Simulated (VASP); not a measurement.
Crystal: GaN.

```
CELL_PARAMETERS angstrom
3.18315 0.00000 0.00000
-1.59157 2.75669 0.00000
0.00000 0.00000 5.18363
ATOMIC_POSITIONS crystal
Ga 0.33333 0.66667 0.99911
Ga 0.66667 0.33333 0.49911
N 0.33333 0.66667 0.37589
N 0.66667 0.33333 0.87589
```

Base run:

| Item | Value |
| --- | --- |
| Program | VASP 6.6.1 |
| Functional | PBE |
| Potentials or basis | VASP PAW PBE potentials, release 64 (Ga_d, N) |
| Cutoff | 520 eV |
| k mesh | 12 × 12 × 6 |
| Occupations | fermi-dirac, width 0.02 eV |
| Spin | no spin polarisation |

Its results: band gap on the k mesh 1.94 eV; pressure 6.3 GPa; largest force 0.005 eV/Å.

Task: The run is repeated on the same cell with these changes: functional from PBE to r2SCAN; occupations from fermi-dirac, width 0.02 eV to gaussian, width 0.01 eV. What comes out?

Result: Band gap on the k mesh 2.34 eV; pressure 1.1 GPa; largest force 0.005 eV/Å.

Caveats: the cell stands under pressure (at least some runs); the PAW data sets were made with another functional, which shifts forces and pressure a little (at least some runs).

Wall time of the runs with 4 atoms in the input: PBE single point, 1.9 min; r2SCAN single point, 7.1 min. They ran on one MPI rank of Intel Xeon 8259CL. Launch command: `mpirun -np 1 vasp_std > vasp.out`. The times give a sense of scale, and aren't a controlled comparison. The hosts were shared with other jobs.
